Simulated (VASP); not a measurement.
# Co (P6_3/mmc) in VASP: single point with PBE

Aim: the single point of Co with PBE.

Everything below comes from runs of VASP 6.6.1. Logs are shortened: lines on timing, memory, paths and dates and some standing lists are left out, and cuts for length are marked.

### 1 The cell of the first run

It takes space group P6_3/mmc (No. 194, hexagonal). Conventional cell: a = 2.585 Å, b = 2.585 Å, c = 3.944 Å, α = 90.00°, β = 90.00°, γ = 120.00°. Co (site symmetry -6m2) has 12 Co at 2.47 to 2.58 Å within 3.3 Å.

### 2 Single point, PBE, collinear spin, ferromagnetic start (Rh replaced by Co, lengths x 0.932, strained)

The input, INCAR:

```
SYSTEM = Co
PREC = Accurate ; ENCUT = 520
EDIFF = 1E-7 ; ISMEAR = 0
SIGMA = 0.1 ; LREAL = .False.
LASPH = .True. ; NELM = 150
ALGO = Fast ; ISIF = 2
LWAVE = .False. ; LCHARG = .False.
ISPIN = 2 ; MAGMOM = 1.87 1.87
LORBIT = 11 ; LMAXMIX = 4
GGA = PE ; NBANDS = 20
```

The input, KPOINTS:

```
regular mesh
0
Gamma
  18 18 10
  0 0 0
```

The input, POSCAR:

```
Co
1.0
    2.5849521312      0.0000000000      0.0000000000
   -1.2924760656      2.2386342132      0.0000000000
    0.0000000000      0.0000000000      3.9439494313
Co
2
Direct
    0.6666666700      0.3333333300      0.7500000000
    0.3333333300      0.6666666700      0.2500000000
```

Potentials or basis: VASP PAW PBE potentials, release 64 (Co).

The run is started by

```
> cat potpaw_PBE.64/Co/POTCAR > POTCAR
> mpirun -np 1 vasp_std > vasp.out
```

OUTCAR:

```text
SYSTEM = Co
   PREC = Accurate
   ENCUT = 520
   EDIFF = 1E-7
   ISMEAR = 0
   LREAL = .False.
   LASPH = .True.
   NELM = 150
   ISIF = 2
   ISPIN = 2
   LORBIT = 11
   GGA = PE

 ion  position               nearest neighbor table
   1  0.667  0.333  0.750-   2 2.47   2 2.47   2 2.47   2 2.47   2 2.47   2 2.47
   2  0.333  0.667  0.250-   1 2.47   1 2.47   1 2.47   1 2.47   1 2.47   1 2.47

  LATTYP: Found a hexagonal cell.
 ALAT       =     2.5849521312
 C/A-ratio  =     1.5257340295

  Lattice vectors:

 A1 = (   2.5849521312,   0.0000000000,   0.0000000000)
 A2 = (  -1.2924760656,   2.2386342132,   0.0000000000)
 A3 = (   0.0000000000,   0.0000000000,   3.9439494313)

Analysis of symmetry for initial positions (statically):
=====================================================================
 Subroutine PRICEL returns:
 Original cell was already a primitive cell.

 Routine SETGRP: Setting up the symmetry group for a
 hexagonal supercell.

 Subroutine GETGRP returns: Found 24 space group operations
 (whereof 12 operations were pure point group operations)
 out of a pool of 24 trial point group operations.

The static configuration has the point symmetry D_3d.
 The point group associated with its full space group is D_6h.

Analysis of symmetry for dynamics (positions and initial velocities):
=====================================================================
 Subroutine PRICEL returns:
 Original cell was already a primitive cell.

 Routine SETGRP: Setting up the symmetry group for a
 hexagonal supercell.

 Subroutine GETGRP returns: Found 24 space group operations
 (whereof 12 operations were pure point group operations)
 out of a pool of 24 trial point group operations.

The dynamic configuration has the point symmetry D_3d.
 The point group associated with its full space group is D_6h.

Analysis of structural, dynamic, and magnetic symmetry:
=====================================================================
 Subroutine PRICEL returns:
 Original cell was already a primitive cell.

 Routine SETGRP: Setting up the symmetry group for a
 hexagonal supercell.

 Subroutine GETGRP returns: Found 24 space group operations
 (whereof 12 operations were pure point group operations)
 out of a pool of 24 trial point group operations.

The overall configuration has the point symmetry D_3d.
 The point group associated with its full space group is D_6h.

 Subroutine INISYM returns: Found 24 space group operations
 (whereof 12 operations are pure point group operations),
 and found     1 'primitive' translations

----------------------------------------------------------------------------------------

                                     Primitive cell

  volume of cell :      22.8227

  direct lattice vectors                    reciprocal lattice vectors
     2.584952131  0.000000000  0.000000000     0.386854359  0.223350468  0.000000000
    -1.292476066  2.238634213  0.000000000     0.000000000  0.446700937  0.000000000
     0.000000000  0.000000000  3.943949431     0.000000000  0.000000000  0.253552947

  length of vectors
     2.584952131  2.584952131  3.943949431     0.446700937  0.446700937  0.253552947

  position of ions in fractional coordinates (direct lattice)
     0.666666670  0.333333330  0.750000000
     0.333333330  0.666666670  0.250000000

  ion indices of the primitive-cell ions
   primitive index   ion index
                 1           1
                 2           2

----------------------------------------------------------------------------------------

 KPOINTS: regular mesh

Automatic generation of k-mesh.
 Grid dimensions read from file:
 generate k-points for:   18   18   10

 Generating k-lattice:

  Cartesian coordinates                     Fractional coordinates (reciprocal lattice)
     0.021491909  0.012408359  0.000000000     0.055555556  0.000000000  0.000000000
     0.000000000  0.024816719  0.000000000     0.000000000  0.055555556  0.000000000
     0.000000000  0.000000000  0.025355295     0.000000000  0.000000000  0.100000000

  Length of vectors
     0.024816719  0.024816719  0.025355295

  Shift w.r.t. Gamma in fractional coordinates (k-lattice)
     0.000000000  0.000000000  0.000000000

 Subroutine IBZKPT returns following result:
 ===========================================

 Found    222 irreducible k-points:

 Following reciprocal coordinates:
            Coordinates               Weight
  0.000000  0.000000  0.000000      1.000000
  0.055556  0.000000  0.000000      6.000000
  0.111111  0.000000  0.000000      6.000000
  0.166667  0.000000  0.000000      6.000000
  0.222222  0.000000  0.000000      6.000000
  0.277778  0.000000  0.000000      6.000000
[... 16 lines left out ...]
  0.333333  0.111111  0.000000     12.000000
  0.388889  0.111111  0.000000     12.000000
 [... further k-points ...]
   k-points           NKPTS =    222   k-points in BZ     NKDIM =    222   number of bands    NBANDS=     20
   number of dos      NEDOS =    301   number of ions     NIONS =      2
   total plane-waves  NPLWV =  12000
   dimension x,y,z NGX =    20 NGY =   20 NGZ =   30
   dimension x,y,z NGXF=    40 NGYF=   40 NGZF=   60
   ions per type =               2
   NGX,Y,Z   is equivalent  to a cutoff of  12.86, 12.86, 12.65 a.u.
   NGXF,Y,Z  is equivalent  to a cutoff of  25.73, 25.73, 25.29 a.u.
 SYSTEM =  Co
   PREC   = accura    normal or accurate (medium, high low for compatibility)
   ISTART =      0    job   : 0-new  1-cont  2-samecut
   ICHARG =      2    charge: 1-file 2-atom 10-const
   ISPIN  =      2    spin polarized calculation?
   LNONCOLLINEAR =      F non collinear calculations
   LSORBIT =      F    spin-orbit coupling
   LASPH  =      T    aspherical Exc in radial PAW
   ENCUT  =  520.0 eV  38.22 Ry    6.18 a.u.   4.81  4.81  7.33*2*pi/ulx,y,z
   NELM   =    150;   NELMIN=  2; NELMDL= -5     # of ELM steps
   EDIFF  = 0.1E-06   stopping-criterion for ELM
   LREAL  =      F    real-space projection
   EDIFFG = 0.1E-05   stopping-criterion for IOM
   NSW    =      0    number of steps for IOM
   IBRION =     -1    ionic relax: 0-MD 1-quasi-New 2-CG
   NFREE  =      0    steps in history (QN), initial steepest desc. (CG)
   ISIF   =      2    stress and relaxation
   ISYM   =      2    0-nonsym 1-usesym 2-fastsym
   POTIM  = 0.5000    time-step for ionic-motion
   TEBEG  =    0.0;   TEEND  =   0.0 temperature during run
   PSTRESS=    0.0 pullay stress
   NELECT =      18.0000    total number of electrons
   NUPDOWN=      -1.0000    fix difference up-down
   EMIN   =  10.00;   EMAX   =-10.00  energy-range for DOS
   EFERMI =   0.00;   METHOD = LEGACY
   ISMEAR =     0;   SIGMA  =   0.10  broadening in eV -4-tet -1-fermi 0-gaus
   EFERMI_NEDOS =   21; number of points for ismear=-14 and -15
   IALGO  =     68    algorithm
   IMIX   =      4    mixing-type and parameters
     AMIX     =   0.40;   BMIX     =  1.00
     AMIX_MAG =   1.60;   BMIX_MAG =  1.00
  volume/ion in A,a.u.               =      11.41        77.01
  Fermi-wavevector in a.u.,A,eV,Ry     =   1.512551  2.858307 31.127549  2.287810
  Thomas-Fermi vector in A             =   2.622460
   LORBIT       =     11    0 simple, 1 ext, 2 COOP (PROOUT), +10 PAW based schemes
   GGA     = PE    functional components
   LHFCALC =     F    Hartree Fock is set to
   AEXX    =    0.0000 exact exchange contribution
   IVDW    =     0    specifies the selected vdW correction
   LEPSILON=     F    determine dielectric tensor
   LRPA    =     F    only Hartree local field effects (RPA)
 spin polarized calculation
 RMM-DIIS sequential band-by-band and
 Gauss-broadening in eV      SIGMA  =   0.10
  energy-cutoff  :      520.00
  volume of cell :       22.82
 maximum number of plane-waves:       632
 NGX is ok and might be reduce to    20

 number of electron      18.0000002 magnetization       3.2551986

 Free energy of the ion-electron system (eV)
  ---------------------------------------------------
  ext. energy  EPLUGINS =         0.00000000
  ---------------------------------------------------
  free energy    TOTEN  =       -13.99730760 eV

  energy without entropy =      -13.98764817  energy(sigma->0) =      -13.99247788

 E-fermi :   9.5364     XC(G=0): -13.1059

 val. band max:        9.5320043471   @ k =   0.3889   0.0556   0.5000
 cond. band min:       9.5394234730   @ k =   0.0556   0.0000   0.2000
 fundamental gap:      0.0074191258
 Fermi energy:         9.5364419476

 spin component 1

 k-point     1 :       0.0000    0.0000    0.0000
  band No.  band energies     occupation
      1       0.9542      1.00000
      2       4.7018      1.00000
      3       6.9991      1.00000
      4       6.9991      1.00000
      5       7.2719      1.00000
      6       7.3473      1.00000
[... 12 lines left out ...]
     19      33.5955      0.00000
     20      35.9063      0.00000
[... 507 lines left out ...]
 k-point    24 :       0.3889    0.1111    0.0000
  band No.  band energies     occupation
      1       5.0287      1.00000
      2       5.2345      1.00000
      3       5.4288      1.00000
      4       6.5903      1.00000
      5       6.7108      1.00000
      6       7.2383      1.00000
[... 12 lines left out ...]
     19      31.1912      0.00000
     20      32.6283      0.00000

 [... further k-points ...]

 spin component 2

 k-point     1 :       0.0000    0.0000    0.0000
  band No.  band energies     occupation
      1       0.9303      1.00000
      2       5.7237      1.00000
      3       8.6704      1.00000
      4       8.6704      1.00000
      5       9.0023      1.00000
      6       9.0832      1.00000
[... 12 lines left out ...]
     19      33.7772      0.00000
     20      35.5975      0.00000
[... 507 lines left out ...]
 k-point    24 :       0.3889    0.1111    0.0000
  band No.  band energies     occupation
      1       5.7381      1.00000
      2       6.4955      1.00000
      3       6.6716      1.00000
      4       7.4072      1.00000
      5       8.2835      1.00000
      6       8.7329      1.00000
[... 12 lines left out ...]
     19      31.4834      0.00000
     20      32.9829      0.00000

 [... further k-points ...]

------------------------ aborting loop because EDIFF is reached ----------------------------------------

  FORCE on cell =-STRESS in cart. coord.  units (eV):
  Direction    XX          YY          ZZ          XY          YZ          ZX
  --------------------------------------------------------------------------------------
  -------------------------------------------------------------------------------------
  Total       -1.9565651     -1.9565651     -0.0116583     -0.0000000      0.0000000      0.0000000
  in kB     -137.3529225   -137.3529225     -0.8184246     -0.0000000      0.0000000      0.0000000
  external PRESSURE =     -91.8414232 kB  Pullay stress =       0.0000000 kB

 VOLUME and BASIS-vectors are now :
 -----------------------------------------------------------------------------
  energy-cutoff  :      520.00
  volume of cell :       22.82
      direct lattice vectors                 reciprocal lattice vectors
     2.584952131  0.000000000  0.000000000     0.386854359  0.223350468  0.000000000
    -1.292476066  2.238634213  0.000000000     0.000000000  0.446700937  0.000000000
     0.000000000  0.000000000  3.943949431     0.000000000  0.000000000  0.253552947

 POSITION                                       TOTAL-FORCE (eV/Angst)
 -----------------------------------------------------------------------------------
      1.29248      0.74621      2.95796        -0.000000     -0.000000      0.000000
     -0.00000      1.49242      0.98599         0.000000      0.000000      0.000000
 -----------------------------------------------------------------------------------
    total drift:                               -0.000000      0.000000     -0.000000

  FREE ENERGIE OF THE ION-ELECTRON SYSTEM (eV)
  ---------------------------------------------------
  free  energy   TOTEN  =       -13.9973075991 eV

  energy  without entropy=      -13.9876481652  energy(sigma->0) =      -13.99247788

 total charge

# of ion       s       p       d       tot
------------------------------------------
    1        0.469   0.479   7.238   8.186
    2        0.469   0.479   7.238   8.186
--------------------------------------------------
tot          0.938   0.958  14.475  16.371

 magnetization (x)

# of ion       s       p       d       tot
------------------------------------------
    1       -0.015  -0.055   1.728   1.658
    2       -0.015  -0.055   1.728   1.658
--------------------------------------------------
tot         -0.030  -0.109   3.455   3.316
```

It took 6.1 min on 1 thread of AMD EPYC 7R43 (Zen 3), shared host; peak memory 0.21 GiB.

Results:

```
Free energy                                           : -13.9973 eV
Pressure                                              : -9.2 GPa
Net moment                                            : 3.26 μB per cell
Site moments                                          : Co +1.66 μB
Valence electrons inside the program's atomic spheres : Co 8.19
```

Stress tensor (GPa, compression positive):
```
-13.74   0.00   0.00
  0.00 -13.74   0.00
  0.00   0.00  -0.08
```

Caveat: the cell differs from its parent crystal (Rh replaced by Co, lengths x 0.932, strained); the stress differs along the axes, from -14 to -0 GPa.
